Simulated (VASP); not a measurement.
Wanted: the native input for a VASP 6.6.1 run.

- Task: single point
- Functional: PBE
- Dispersion: D3(BJ)
- Potentials or basis: VASP PAW PBE potentials, release 64 (Hf_pv)
- Cutoff: 400 eV
- k mesh: 6 × 6 × 1
- Occupations: methfessel-paxton, width 0.1 eV
- Spin: no spin polarisation
- Dipole correction: yes
- Further INCAR settings: ALGO = Normal; EDIFF = 1e-06; NBANDS = 94; NELMDL = -8

The structure of Hf lies in POSCAR:

```
Hf
1.0
    0.0000000287      6.3192954764      0.0000000000
   -5.4726704309     -3.1596477134      0.0000000000
    0.0000000000      0.0000000000     27.3101964106
Hf
16
Direct
    0.1666666667      0.3333333333      0.2571115025
    0.1666776305      0.8332844712      0.2570835890
    0.6666068407      0.3333223695      0.2570835890
    0.6667155288      0.8333931593      0.2570835890
    0.3332565230      0.1664534240      0.3435622644
    0.3335465760      0.6668030990      0.3435622644
    0.8331969010      0.1667434770      0.3435622644
    0.8333333333      0.6666666667      0.3435728638
    0.1666666667      0.3333333333      0.4403482234
    0.1667297815      0.8332590496      0.4404141521
    0.6665292681      0.3332702185      0.4404141521
    0.6667409504      0.8334707319      0.4404141521
    0.3331367785      0.1667185282      0.5268496073
    0.3332814718      0.6664182503      0.5268496073
    0.8335817497      0.1668632215      0.5268496073
    0.8333333333      0.6666666667      0.5269586606
```

These files were run (other wordings do the same):

INCAR

```
  ALGO = Normal
  DIPOL = 0.5 0.5 0.392
  EDIFF = 1E-6
  ENCUT = 400
  GGA = PE
  GGA_COMPAT = F
  IDIPOL = 3
  ISIF = 2
  ISMEAR = 1
  IVDW = 12
  LASPH = T
  LCHARG = T
  LDIPOL = T
  LELF = T
  LREAL = F
  LVACPOTAV = T
  LVHAR = T
  LWAVE = F
  NBANDS = 94
  NELM = 120
  NELMDL = -8
  PREC = Accurate
  SIGMA = 0.1
```

KPOINTS

```
k-points
0
Gamma
  6 6 1
```

Potentials or basis: VASP PAW PBE potentials, release 64 (Hf_pv).

The run is started by

```bash
$ cat potpaw_PBE.64/Hf_pv/POTCAR > POTCAR
$ mpirun -np 1 vasp_std > vasp.out
```

It gave:

```yaml
Largest_force: 0.054 eV/Å
Band_gap_on_the_k_mesh: zero (bands 80 and 81 overlap by 1.05 eV)
Dispersion_energy_per_atom: -0.340 eV
```

Caveat: spin-orbit coupling is left out, which moves the levels of the heavy elements.

It took 66 min on 1 thread of Oxide Virtual Turin-like Processor, with other jobs on the host, peak memory 0.76 GiB.
